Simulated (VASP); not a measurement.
Write the native input for VASP 6.6.1 that does the following.

```
Task                               : single point
Functional                         : HSE06
Potentials or basis                : VASP PAW PBE potentials, release 64 (Sn_d, Mg)
Cutoff                             : 520 eV
k mesh                             : 4 × 4 × 4
Occupations                        : fermi-dirac, width 0.02 eV
Spin                               : no spin polarisation
Dipole correction                  : no
Grid for exact exchange (PRECFOCK) : Normal
Further INCAR settings             : ALGO = Normal; EDIFF = 1e-06; NBANDS = 16; ISYM = 0
Share of exact exchange            : 0.25
Screening parameter                : 0.2079 1/Å
```

The system is Mg2Sn.

```xyz
3
Lattice="0.0000 3.3799 3.3799 3.3799 0.0000 3.3799 3.3799 3.3799 0.0000" Properties=species:S:1:pos:R:3 pbc="T T T"
Sn    0.0000    0.0000    0.0000
Mg    1.6900    1.6900    1.6900
Mg    5.0699    5.0699    5.0699
```

The input as run:

POSCAR

```
Mg2Sn
1.0
    0.0000000000      3.3799352825      3.3799352825
    3.3799352825      0.0000000000      3.3799352825
    3.3799352825      3.3799352825      0.0000000000
Sn Mg
1 2
Direct
    0.0000000000      0.0000000000      0.0000000000
    0.2500000000      0.2500000000      0.2500000000
    0.7500000000      0.7500000000      0.7500000000
```

INCAR.step1

```
SYSTEM = Mg2Sn
PREC = Accurate ; ENCUT = 520
EDIFF = 1E-5 ; ISMEAR = -1
SIGMA = 0.02 ; LREAL = .False.
LASPH = .True. ; NELM = 120
ALGO = Normal ; ISIF = 2
LWAVE = .True. ; GGA = PE
ISYM = 0 ; NBANDS = 16
GGA_COMPAT = .False.
```

INCAR.step2

```
SYSTEM = Mg2Sn
PREC = Accurate ; ENCUT = 520
EDIFF = 1E-6 ; ISMEAR = -1
SIGMA = 0.02 ; LREAL = .False.
LASPH = .True. ; NELM = 120
ALGO = Normal ; ISIF = 2
LWAVE = .False. ; LCHARG = .True.
GGA = PE ; LHFCALC = .True.
HFSCREEN = 0.2079 ; PRECFOCK = Normal
LELF = .True. ; LVHAR = .True.
ISTART = 1 ; ISYM = 0
NBANDS = 16 ; GGA_COMPAT = .False.
```

KPOINTS

```
Automatic mesh
0
Gamma
  4 4 4
  0 0 0
```

Potentials or basis: VASP PAW PBE potentials, release 64 (Sn_d, Mg).

Launch:

```sh
$ cat potpaw_PBE.64/Sn_d/POTCAR potpaw_PBE.64/Mg/POTCAR > POTCAR
$ cp INCAR.step1 INCAR
$ mpirun -np 1 vasp_std > vasp.out
$ cp INCAR.step2 INCAR
$ mpirun -np 1 vasp_std > vasp.out
```

Results of the run:

```json
{
 "Pressure": "-0.1 GPa"
}
```

Caveat: the k points lie up to 0.40 Å⁻¹ apart; the structure was generated, so it needn't be the stable form of Mg2Sn; the PAW data sets were made with another functional, which shifts forces and pressure a little.

It took 56 min on 1 thread of Intel(R) Xeon(R) Platinum 8259CL CPU @ 2.50GHz (Skylake/Cascade Lake) (shared host), peak memory 0.37 GiB.
